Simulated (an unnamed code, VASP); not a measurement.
This is a calculation of SiRu for the unnamed code.

The input input.yaml:

```yaml
crystal:
  lattice:
    - [2.9733174935, 0.0, 0.0]
    - [0.0, 2.9733174935, 0.0]
    - [0.0, 0.0, 2.9733174935]
  atoms:
    - { symbol: Ru, position: [0.0, 0.0, 0.0] }
    - { symbol: Si, position: [0.5, 0.5, 0.5] }
hamiltonian:
  xc: r2scan
  pseudopotentials: { kind: paw }
kpoints:
  mp_grid: { grid: [9, 9, 9] }
scf:
  occupations: { method: fermi_dirac, width: 0.05 }
output:
  forces: true
  stress: true
  eigenvalues: true
```

Potentials or basis: unnamed-code PAW.

The run is started by

```console
$ dft run input.yaml --threads 1 --pin off --max-ram 3584MiB --backend cpu --events-out ev --progress --plain --runs-dir out
```

Task: Translate it to VASP 6.6.1. Potentials there: VASP PAW PBE potentials, release 64 (Ru_pv, Si).

Result: As run (the cutoff follows the program's own potentials):

POSCAR

```
SiRu
1.0
    2.9733174935      0.0000000000      0.0000000000
    0.0000000000      2.9733174935      0.0000000000
    0.0000000000      0.0000000000      2.9733174935
Ru Si
1 1
Direct
    0.0000000000      0.0000000000      0.0000000000
    0.5000000000      0.5000000000      0.5000000000
```

File INCAR.step1:

```
PREC = Accurate
ENCUT = 550
ISMEAR = -1
SIGMA = 0.05
LREAL = False
LASPH = True
NELM = 120
NBANDS = 16
GGA = PE
ALGO = Normal
EDIFF = 1E-5
LWAVE = True
LCHARG = False
GGA_COMPAT = False
```

Contents of INCAR.step2:

```
PREC = Accurate
ENCUT = 550
EDIFF = 1E-6
ISMEAR = -1
SIGMA = 0.05
LREAL = False
LASPH = True
NELM = 120
ALGO = Normal
ISIF = 2
LWAVE = False
LCHARG = False
METAGGA = R2SCAN
LMIXTAU = True
NBANDS = 16
ISTART = 1
GGA_COMPAT = False
```

Contents of KPOINTS:

```
regular mesh
0
Gamma
  9 9 9
```

Potentials or basis: VASP PAW PBE potentials, release 64 (Ru_pv, Si).

The run is started by

```bash
$ cat potpaw_PBE.64/Ru_pv/POTCAR potpaw_PBE.64/Si/POTCAR > POTCAR
$ cp INCAR.step1 INCAR
$ mpirun -np 1 vasp_std > vasp.out
$ cp INCAR.step2 INCAR
$ mpirun -np 1 vasp_std > vasp.out
```

Both were run:

|  | VASP | unnamed code | unnamed code less VASP |
| --- | --- | --- | --- |
| gap on the k mesh at the Fermi level (eV) | none | none | - |
| pressure (GPa) | -14.0 | -14.6 | -0.58 |

VASP's potentials were made for PBE, not for r2SCAN. A gap of «none» marks a metal or a gap that the smearing closes. With one functional, cell and mesh, what is left measures potentials, basis and numerics. VASP's potentials hold 18 valence electrons a cell and the unnamed code's 20, so a difference there can come from the potentials and not from the codes.

Cost of the runs:

- unnamed code: 1.4 s of wall time on 1 thread of an Intel Xeon at 2.3 GHz, started by `dft run input.yaml --threads 1 --pin off --max-ram 3584MiB --backend cpu --events-out ev --progress --plain --runs-dir out`.

Each run was timed once on a shared host, so it is rough. A run may also have computed things that aren't shown. The unnamed code was a development build.
